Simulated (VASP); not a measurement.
# Ba (Cmmm) in VASP: a series of runs

Ba is run at these levels: PBEsol; tasks: single point.

Everything below comes from runs of VASP 6.6.1. Logs are shortened: lines on timing, memory, paths and dates and some standing lists are left out, and cuts for length are marked.

## Step 1: The cell of the first run

The typed cell holds 1 atom: a = 4.053 Å, b = 4.053 Å, c = 3.739 Å, α = 90.00°, β = 90.00°, γ = 120.08°.

This isn't the form of Ba at room conditions, which is bcc.

## Step 2: Single point, PBEsol (53.14 Å³/atom)

The input, INCAR:

```
SYSTEM = Ba
PREC = Accurate
ENCUT = 520
EDIFF = 1E-6
ISMEAR = 0
SIGMA = 0.1
LREAL = .FALSE.
LASPH = .TRUE.
NELM = 80
ALGO = Fast
ISIF = 2
LWAVE = .FALSE.
LCHARG = .TRUE.
GGA = PS
LELF = .TRUE.
LVHAR = .TRUE.
NBANDS = 11
```

The input, KPOINTS:

```
regular mesh
0
G
  12 12 12
  0 0 0
```

The input, POSCAR:

```
Ba
1.0
    2.0238616209     -3.5114197321      0.0000000000
    2.0238616209      3.5114197321      0.0000000000
    0.0000000000      0.0000000000      3.7390636070
Ba
1
Direct
    0.0000000000      0.0000000000      0.0000000000
```

Potentials or basis: VASP PAW PBE potentials, release 64 (Ba_sv).

Command:

```
$ cat potpaw_PBE.64/Ba_sv/POTCAR > POTCAR
$ mpirun -np 1 vasp_std > vasp.out
```

OUTCAR:

```text
SYSTEM = Ba
   PREC = Accurate
   ENCUT = 520
   EDIFF = 1E-6
   ISMEAR = 0
   LREAL = .FALSE.
   LASPH = .TRUE.
   NELM = 80
   ISIF = 2
   GGA = PS

 ion  position               nearest neighbor table
   1  0.000  0.000  0.000-

  LATTYP: Found a base centered orthorhombic cell.
 ALAT       =     4.0477232418
 B/A-ratio  =     1.7350097931
 C/A-ratio  =     0.9237448767

  Lattice vectors:

 A1 = (   2.0238616209,  -3.5114197321,   0.0000000000)
 A2 = (   2.0238616209,   3.5114197321,   0.0000000000)
 A3 = (   0.0000000000,   0.0000000000,   3.7390636070)

Analysis of symmetry for initial positions (statically):
=====================================================================
 Subroutine PRICEL returns:
 Original cell was already a primitive cell.

 Routine SETGRP: Setting up the symmetry group for a
 base centered orthorhombic supercell.

 Subroutine GETGRP returns: Found  8 space group operations
 (whereof  8 operations were pure point group operations)
 out of a pool of  8 trial point group operations.

The static configuration has the point symmetry D_2h.

Analysis of symmetry for dynamics (positions and initial velocities):
=====================================================================
 Subroutine PRICEL returns:
 Original cell was already a primitive cell.

 Routine SETGRP: Setting up the symmetry group for a
 base centered orthorhombic supercell.

 Subroutine GETGRP returns: Found  8 space group operations
 (whereof  8 operations were pure point group operations)
 out of a pool of  8 trial point group operations.

The dynamic configuration has the point symmetry D_2h.

 Subroutine INISYM returns: Found  8 space group operations
 (whereof  8 operations are pure point group operations),
 and found     1 'primitive' translations

----------------------------------------------------------------------------------------

                                     Primitive cell

  volume of cell :      53.1443

  direct lattice vectors                    reciprocal lattice vectors
     2.023861621 -3.511419732  0.000000000     0.247052464 -0.142392547  0.000000000
     2.023861621  3.511419732  0.000000000     0.247052464  0.142392547  0.000000000
     0.000000000  0.000000000  3.739063607     0.000000000  0.000000000  0.267446640

  length of vectors
     4.052910608  4.052910608  3.739063607     0.285150061  0.285150061  0.267446640

  position of ions in fractional coordinates (direct lattice)
     0.000000000  0.000000000  0.000000000

  ion indices of the primitive-cell ions
   primitive index   ion index
                 1           1
[... 75 lines left out ...]
   NSW    =      0    number of steps for IOM
   IBRION =     -1    ionic relax: 0-MD 1-quasi-New 2-CG
   NFREE  =      0    steps in history (QN), initial steepest desc. (CG)
   ISIF   =      2    stress and relaxation
   ISYM   =      2    0-nonsym 1-usesym 2-fastsym
   POTIM  = 0.5000    time-step for ionic-motion
   TEBEG  =    0.0;   TEEND  =   0.0 temperature during run
   PSTRESS=    0.0 pullay stress
   NELECT =      10.0000    total number of electrons
   NUPDOWN=      -1.0000    fix difference up-down
   EMIN   =  10.00;   EMAX   =-10.00  energy-range for DOS
   EFERMI =   0.00;   METHOD = LEGACY
   ISMEAR =     0;   SIGMA  =   0.10  broadening in eV -4-tet -1-fermi 0-gaus
   EFERMI_NEDOS =   21; number of points for ismear=-14 and -15
   IALGO  =     68    algorithm
   IMIX   =      4    mixing-type and parameters
     AMIX     =   0.40;   BMIX     =  1.00
     AMIX_MAG =   1.60;   BMIX_MAG =  1.00
  volume/ion in A,a.u.               =      53.14       358.64
  Fermi-wavevector in a.u.,A,eV,Ry     =   0.938115  1.772780 11.973937  0.880060
  Thomas-Fermi vector in A             =   2.065294
   LORBIT       =      0    0 simple, 1 ext, 2 COOP (PROOUT), +10 PAW based schemes
   GGA     = PS    functional components
   LHFCALC =     F    Hartree Fock is set to
   AEXX    =    0.0000 exact exchange contribution
   IVDW    =     0    specifies the selected vdW correction
   LEPSILON=     F    determine dielectric tensor
   LRPA    =     F    only Hartree local field effects (RPA)
 non-spin polarized calculation
 RMM-DIIS sequential band-by-band and
 Gauss-broadening in eV      SIGMA  =   0.10
  energy-cutoff  :      520.00
  volume of cell :       53.14
 maximum number of plane-waves:      1448
   NGX = 15   NGY = 15   NGZ = 13

 number of electron      10.0000001 magnetization

 Free energy of the ion-electron system (eV)
  ---------------------------------------------------
  ext. energy  EPLUGINS =         0.00000000
  ---------------------------------------------------
  free energy    TOTEN  =        -1.96817747 eV

  energy without entropy =       -1.96321763  energy(sigma->0) =       -1.96569755

 E-fermi :   2.1803     XC(G=0):  -8.0736

 val. band max:        2.1651142398   @ k =   0.4167   0.1667   0.2500
 cond. band min:       2.1844480361   @ k =   0.4167   0.2500   0.0000
 fundamental gap:      0.0193337963
 Fermi energy:         2.1802658535

 k-point     1 :       0.0000    0.0000    0.0000
  band No.  band energies     occupation
      1     -26.7212      2.00000
      2     -11.4701      2.00000
      3     -11.4684      2.00000
      4     -11.3770      2.00000
      5      -0.6169      2.00000
      6       2.1163      1.63447
      7       3.9960      0.00000
      8       4.0186      0.00000
      9       7.8698      0.00000
     10       7.8745      0.00000
     11       8.6494      0.00000
[... 309 lines left out ...]
 k-point    24 :      -0.4167    0.1667    0.0000
  band No.  band energies     occupation
      1     -26.6446      2.00000
      2     -12.1278      2.00000
      3     -11.7280      2.00000
      4     -11.2945      2.00000
      5       1.3458      2.00000
      6       2.4546      0.00010
      7       3.0612      0.00000
      8       5.7678      0.00000
      9       6.5349      0.00000
     10       7.0225      0.00000
     11       9.2628      0.00000

 [... further k-points ...]
[... 5 lines left out ...]
  --------------------------------------------------------------------------------------
  -------------------------------------------------------------------------------------
  Total        0.2299797      0.2184369      0.2853679      0.0000000      0.0000000      0.0000000
  in kB        6.9333577      6.5853690      8.6031845      0.0000000      0.0000000      0.0000000
  external PRESSURE =       7.3739704 kB  Pullay stress =       0.0000000 kB

 VOLUME and BASIS-vectors are now :
 -----------------------------------------------------------------------------
  energy-cutoff  :      520.00
  volume of cell :       53.14
      direct lattice vectors                 reciprocal lattice vectors
     2.023861621 -3.511419732  0.000000000     0.247052464 -0.142392547  0.000000000
     2.023861621  3.511419732  0.000000000     0.247052464  0.142392547  0.000000000
     0.000000000  0.000000000  3.739063607     0.000000000  0.000000000  0.267446640

 POSITION                                       TOTAL-FORCE (eV/Angst)
 -----------------------------------------------------------------------------------
      0.00000      0.00000      0.00000         0.000000      0.000000      0.000000
 -----------------------------------------------------------------------------------
    total drift:                                0.000000     -0.000000     -0.000000

  FREE ENERGIE OF THE ION-ELECTRON SYSTEM (eV)
  ---------------------------------------------------
  free  energy   TOTEN  =        -1.9681774666 eV

  energy  without entropy=       -1.9632176254  energy(sigma->0) =       -1.96569755
```

OSZICAR:

```text
N       E                     dE             d eps       ncg     rms          rms(c)
DAV:   1     0.524674500758E+02    0.52467E+02   -0.44089E+03  6622   0.767E+02
DAV:   2     0.452030655559E+00   -0.52015E+02   -0.50589E+02  7947   0.140E+02
DAV:   3    -0.191997040511E+01   -0.23720E+01   -0.23550E+01  8606   0.301E+01
DAV:   4    -0.197818207140E+01   -0.58212E-01   -0.58123E-01  8206   0.436E+00
DAV:   5    -0.198017468469E+01   -0.19926E-02   -0.19924E-02  9134   0.614E-01    0.220E+00
RMM:   6    -0.197174709280E+01    0.84276E-02   -0.76098E-03  7424   0.731E-01    0.130E+00
RMM:   7    -0.196773598691E+01    0.40111E-02   -0.19414E-02  8306   0.111E+00    0.579E-02
RMM:   8    -0.196811299927E+01   -0.37701E-03   -0.27204E-03  9451   0.335E-01    0.313E-02
RMM:   9    -0.196817040203E+01   -0.57403E-04   -0.47136E-04 10135   0.111E-01    0.231E-02
RMM:  10    -0.196817566864E+01   -0.52666E-05   -0.58416E-05  9965   0.506E-02    0.156E-02
RMM:  11    -0.196817729079E+01   -0.16221E-05   -0.24539E-05 10164   0.227E-02    0.548E-03
RMM:  12    -0.196817746664E+01   -0.17584E-06   -0.35647E-06  7867   0.940E-03
   1 F= -.19681775E+01 E0= -.19656975E+01  d E =-.495984E-02
```

Run time: 3.9 min. Hardware: 1 thread of Intel Xeon 8259CL, shared host; peak memory 0.3 GiB.

Results:

| Property | Result |
| --- | --- |
| Free energy | -1.9682 eV |
| Pressure | 0.7 GPa |
| Band gap on the k mesh | zero (bands 5 and 6 overlap by 0.88 eV) |

Levels at points of the mesh, in eV from the Fermi level:
```
           k point  band 1  band 2  band 3  band 4  band 5  band 6  band 7  band 8  band 9  band 10
(0.00, 0.00, 0.00)  -28.90  -13.65  -13.65  -13.56   -2.80   -0.06    1.82    1.84    5.69     5.69
(0.50, 0.00, 0.00)  -28.81  -14.51  -13.85  -13.46   -1.10    0.43    1.52    3.15    5.12     5.70
(0.50, 0.50, 0.00)  -28.81  -14.51  -13.85  -13.46   -1.10    0.43    1.51    3.15    5.13     5.70
(0.00, 0.00, 0.50)  -28.79  -14.68  -13.54  -13.54   -0.78    1.03    2.49    2.51    3.00     3.01
(0.50, 0.00, 0.50)  -28.70  -14.51  -14.34  -13.73   -1.16    0.11    2.03    3.86    4.62     6.05
(0.50, 0.50, 0.50)  -28.70  -14.51  -14.33  -13.72   -1.16    0.11    2.05    3.86    4.61     6.04
```

Caveat: the PAW data sets were made with another functional, which shifts forces and pressure a little; spin-orbit coupling is left out, which moves the levels of the heavy elements.

(Part 1 of 2 ends here.)

The gap in the log of VASP goes by the Fermi energy; the results here count the filled bands.